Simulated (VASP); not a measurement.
Te5Mo:

```
CELL_PARAMETERS angstrom
7.60139 0.00000 0.00000
0.00000 7.60139 0.00000
0.00000 0.00000 3.53467
ATOMIC_POSITIONS crystal
Te 0.28803 0.00000 0.50000
Te 0.71197 0.00000 0.50000
Te 0.00000 0.28803 0.50000
Te 0.00000 0.71197 0.50000
Te 0.50000 0.50000 0.50000
Mo 0.00000 0.00000 0.00000
```

The cell was generated, and may not be a known phase.

| Quantity | Value |
| --- | --- |
| Program | VASP 6.6.1 |
| Task | relaxation of cell and atoms |
| Functional | PBE |
| Potentials or basis | VASP PAW PBE potentials, release 64 (Te, Mo_sv) |
| Cutoff | 600 eV |
| k mesh | 2 × 2 × 6 |
| Occupations | gaussian, width 0.1 eV |
| Spin | no spin polarisation |

At the start: pressure -0.5 GPa; volume 34.04 Å³/atom.

**Question.** How do energy, volume and symmetry change on relaxing?

**Answer.** Over 8 steps the energy falls by 4.9 meV/atom and the volume is 32.81 Å³/atom (-3.6 %); space group P4/mmm (No. 123, to 0.1 Å) before and after.

The path:
| step | energy change (eV) | largest force (eV/Å) | pressure (GPa) | volume (Å³) |
| --- | --- | --- | --- | --- |
| 1 | 0.0000 | 0.1765 | -0.46 | 204.24 |
| 2 | -0.0106 | 0.1958 | 0.04 | 201.37 |
| 3 | -0.0130 | 0.2228 | 0.37 | 199.49 |
| 4 | -0.0203 | 0.1344 | 0.07 | 199.29 |
| 5 | -0.0260 | 0.0300 | -0.42 | 198.93 |
| 6 | -0.0279 | 0.1058 | -0.23 | 197.18 |
| 7 | -0.0280 | 0.0890 | -0.24 | 197.50 |
| 8 | -0.0295 | 0.0098 | 0.01 | 196.83 |

Final structure:
```yaml
crystal:
  lattice:
    - [7.54288, 0.00000, 0.00000]
    - [0.00000, 7.54288, 0.00000]
    - [0.00000, 0.00000, 3.45961]
  atoms:
    - { symbol: Te, position: [0.29458, 0.00000, 0.50000] }
    - { symbol: Te, position: [0.70542, 0.00000, 0.50000] }
    - { symbol: Te, position: [0.00000, 0.29458, 0.50000] }
    - { symbol: Te, position: [0.00000, 0.70542, 0.50000] }
    - { symbol: Te, position: [0.50000, 0.50000, 0.50000] }
    - { symbol: Mo, position: [0.00000, 0.00000, 0.00000] }
```

Caveat: the k points lie up to 0.42 Å⁻¹ apart in the final cell, too coarse for converged energies and pressures of a metal.

Time and hardware: the PBE cell relaxation behind this (6 atoms in its input) took 11 min of wall time on one MPI rank of virtual AMD Turin. The command was `mpirun -np 1 vasp_std > vasp.out`. The host was shared with other jobs.
